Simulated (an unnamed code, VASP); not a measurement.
# CaZnC2N2 in VASP and in the unnamed code

```
Ca Zn C N
1.0
     1.78150    1.02855    9.23490
    -1.78150    1.02855    9.23490
     0.00000   -2.05710    9.23490
Ca Zn C N
1 1 2 2
Direct
  0.00000 0.00000 0.00000
  0.50000 0.50000 0.50000
  0.39044 0.39044 0.39044
  0.60956 0.60956 0.60956
  0.43356 0.43356 0.43356
  0.56644 0.56644 0.56644
```

Alike in both runs: task single point; functional PBE; k mesh 6 × 6 × 6; occupations gaussian, width 0.1 eV; collinear spin.

|  | VASP | unnamed code |
| --- | --- | --- |
| version | VASP 6.6.1 | unnamed code |
| potentials or method | VASP PAW PBE potentials, release 64 (Ca_sv, Zn, C, N) | scalar-relativistic, plane waves, PAW |
| plane-wave cutoff (eV) | 520 | 420 |
| valence electrons in the cell | 40 | 40 |

```tsv
	VASP	unnamed code	unnamed code less VASP
gap on the k mesh at the Fermi level (eV)	none	none	-
pressure (GPa)	0.5	0.0	-0.51
traceless stress, the component that is largest in VASP (GPa)	0.99	0.02	-0.970
rms of the force components (eV/Å)	0.105	0.004	-0.1012
net moment per atom (μB)	0.00	0.00	0.000
```

Atom by atom the forces differ by 0.106 eV/Å (rms over components). A gap of «none» marks a metal or a gap that the smearing closes. With one functional, cell and mesh, what is left measures potentials, basis and numerics. The unnamed code's warnings: seeded moment not kept.

Noted on VASP's run: the standard files for N, O and F lose accuracy on very short bonds.

Run times:

|  | VASP | unnamed code |
| --- | --- | --- |
| wall time | not given | 51 s |
| run on | 1 core | 1 thread |
| processor | AMD EPYC 9R45 (Zen 5) | Arm Neoverse N1 |
| launch command | `mpirun -np 1 vasp_std > vasp.out` | `dft run input.yaml --threads 1 --pin off --max-ram 2560MiB --backend cpu --events-out ev --progress --plain --runs-dir out` |

Each time is that of a single run on a shared host, so it is rough. A time includes anything else that the run computed. The unnamed code was a development build. These times show the scale of the cost.
